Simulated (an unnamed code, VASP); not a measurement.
**One calculation of Sr2FeCl, two programs**

The input INCAR:

```
PREC = Accurate
ENCUT = 600
EDIFF = 1E-6
ISMEAR = -1
SIGMA = 0.1
LREAL = False
LASPH = True
NELM = 60
ALGO = Normal
ISIF = 3
LWAVE = False
LCHARG = False
GGA = PE
IBRION = 2
NSW = 60
EDIFFG = -0.01
```

File KPOINTS:

```
regular mesh
0
Gamma
  5 5 5
```

File POSCAR:

```
Sr2FeCl
1.0
    1.9567720000      3.3892220000      0.0000000000
   -1.9567720000      3.3892220000      0.0000000000
    0.0000000000     -2.2594820000      7.0105840000
Fe Cl Sr
1 1 2
Direct
    0.5000000000      0.5000000000      0.5000000000
    0.0000000000      0.0000000000      0.0000000000
    0.2308000000      0.2308000000      0.6924000000
    0.7692000000      0.7692000000      0.3076000000
```

Input for the unnamed code:

```yaml
crystal:
  lattice:
    - [1.956772, 3.389222, 0.0]
    - [-1.956772, 3.389222, 0.0]
    - [0.0, -2.259482, 7.010584]
  atoms:
    - { symbol: Fe, position: [0.5, 0.5, 0.5] }
    - { symbol: Cl, position: [0.0, 0.0, 0.0] }
    - { symbol: Sr, position: [0.2308, 0.2308, 0.6924] }
    - { symbol: Sr, position: [0.7692, 0.7692, 0.3076] }
  symmetry: { tolerance: 0.0003 }
kpoints:
  mp_grid: { grid: [5, 5, 5], shift: [0, 0, 0] }
magnetization:
  spin_polarized: false
scf:
  occupations: { method: fermi_dirac }
hamiltonian:
  pseudopotentials: { kind: paw }
  xc: pbe
basis:
  ecutwfc: 420
  ecutrho_ratio: 6
output:
  forces: true
  stress: true
  eigenvalues: true
relax:
  max_steps: 40
  cell: {}
```

Alike in both runs: task relaxation of cell and atoms; functional PBE; k mesh 5 × 5 × 5; no spin polarisation.

|  | VASP | unnamed code |
| --- | --- | --- |
| version | VASP 6.6.1 | unnamed code |
| potentials or method | VASP PAW PBE potentials, release 64 (Fe, Cl, Sr_sv), cutoff 600 eV | PAW plane waves |
| occupations | fermi-dirac, width 0.1 eV | fermi-dirac |
| valence electrons in the cell | 35 | 43 |

The unnamed code gave:

```
gap on the k mesh at the Fermi level, each at its own relaxed structure (eV) : none
relaxed volume (Å³/atom)                                                     : 28.56
relaxed cell length with the largest relative difference (Å)                 : 4.004
```

Question: Estimate VASP's values.

Answer: gap on the k mesh at the Fermi level, each at its own relaxed structure (eV): none; relaxed volume (Å³/atom): 28.66; relaxed cell length with the largest relative difference (Å): 4.011.

A gap of «none» marks a metal or a gap that the smearing closes. VASP's potentials hold 35 valence electrons a cell and the unnamed code's 43, so a difference there can come from the potentials and not from the codes. The unnamed code's warnings: structure snapped to symmetry.

The k mesh is coarse, so the values compare programs but aren't converged. Noted on VASP's run: the volume moved by over 15 %.

Cost of the runs:

- unnamed code: 23 s of wall time on 1 thread of an Intel Xeon 6975P-C (Granite Rapids), started by `dft run input.yaml --threads 1 --pin off --max-ram 2560MiB --backend cpu --events-out ev --progress --plain --runs-dir out`.

Each time is that of a single run on a shared host, so it is rough. The unnamed code's time covers its whole relaxation, of 11 steps. The unnamed code was a development build.
